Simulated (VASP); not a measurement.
Input of a VASP 6.6.1 run:

File POSCAR:

```
Li2O
1.0
    0.0000000000      2.3724905637      2.3724905637
    2.3724905637      0.0000000000      2.3724905637
    2.3724905637      2.3724905637      0.0000000000
O Li
1 2
Direct
    0.0000000000      0.0000000000      0.0000000000
    0.2500000000      0.2500000000      0.2500000000
    0.7500000000      0.7500000000      0.7500000000
```

Contents of INCAR.step1:

```
PREC = Accurate
ENCUT = 830
ISMEAR = -1
SIGMA = 0.05
LREAL = False
LASPH = True
NELM = 120
NBANDS = 13
GGA = PE
ALGO = Normal
EDIFF = 1E-5
LWAVE = True
LCHARG = False
GGA_COMPAT = False
```

Contents of INCAR.step2:

```
PREC = Accurate
ENCUT = 830
EDIFF = 1E-6
ISMEAR = -1
SIGMA = 0.05
LREAL = False
LASPH = True
NELM = 120
ALGO = Normal
ISIF = 2
LWAVE = False
LCHARG = True
METAGGA = R2SCAN
LMIXTAU = True
LELF = True
LVHAR = True
NBANDS = 13
ISTART = 1
GGA_COMPAT = False
```

File KPOINTS:

```
regular mesh
0
Gamma
  10 10 10
```

Potentials or basis: VASP PAW PBE potentials, release 64 (O, Li_sv).

The run is started by

```bash
$ cat potpaw_PBE.64/O/POTCAR potpaw_PBE.64/Li_sv/POTCAR > POTCAR
$ cp INCAR.step1 INCAR
$ mpirun -np 1 vasp_std > vasp.out
$ cp INCAR.step2 INCAR
$ mpirun -np 1 vasp_std > vasp.out
```

(1) Estimate the pressure.

(2) Predict the band gap on the k mesh.

Answers

(1) -8.7 GPa.

(2) 5.45 eV, direct.

Caveat: the PAW data sets were made with another functional, which shifts forces and pressure a little.

Run time: the r2SCAN single point behind this (3 atoms in its input) took 49 s of wall time on one MPI rank of Intel Xeon 6975P-C (Granite Rapids). The host was shared with other jobs, which can slow a run.
